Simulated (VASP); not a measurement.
Here is a VASP 6.6.1 calculation.

The input INCAR:

```
SYSTEM = Tb4WO
PREC = Accurate
ENCUT = 600
EDIFF = 1E-6
ISMEAR = 0
SIGMA = 0.2
LREAL = .False.
LASPH = .True.
NELM = 200
ALGO = Normal
ISIF = 2
LWAVE = .False.
LCHARG = .False.
GGA = PE
NBANDS = 37
GGA_COMPAT = .False.
LMAXMIX = 6
```

File KPOINTS:

```
regular mesh
0
Gamma
  4 4 3
  0 0 0
```

The input POSCAR:

```
Tb4WO
1.0
    4.9654332230      0.0000000000      0.0000000000
   -2.4827166115      4.3001913119      0.0000000000
    0.0000000000      0.0000000000      6.3009697503
Tb W O
4 1 1
Direct
    0.3333333333      0.6666666667      0.2401745986
    0.3333333333      0.6666666667      0.7598254014
    0.6666666667      0.3333333333      0.7598254014
    0.6666666667      0.3333333333      0.2401745986
    0.0000000000      0.0000000000      0.0000000000
    0.0000000000      0.0000000000      0.5000000000
```

Potentials or basis: VASP PAW PBE potentials, release 64 (Tb_3, W_sv, O), 4f in core.

Command:

```console
$ cat potpaw_PBE.64/Tb_3/POTCAR potpaw_PBE.64/W_sv/POTCAR potpaw_PBE.64/O/POTCAR > POTCAR
$ mpirun -np 1 vasp_std > vasp.out
```

(1) Predict the pressure.

(2) Predict the largest force.

Answers

(1) 0.4 GPa.

(2) 0.045 eV/Å.

Caveat: the k points lie up to 0.37 Å⁻¹ apart, too coarse for converged energies and pressures of a metal; the run has no spin polarisation.

Time and hardware: the PBE single point behind this (6 atoms in its input) took 75 s of wall time on one MPI rank of Intel Xeon Platinum 8488C (Sapphire Rapids). The host was shared with other jobs, which can slow a run.
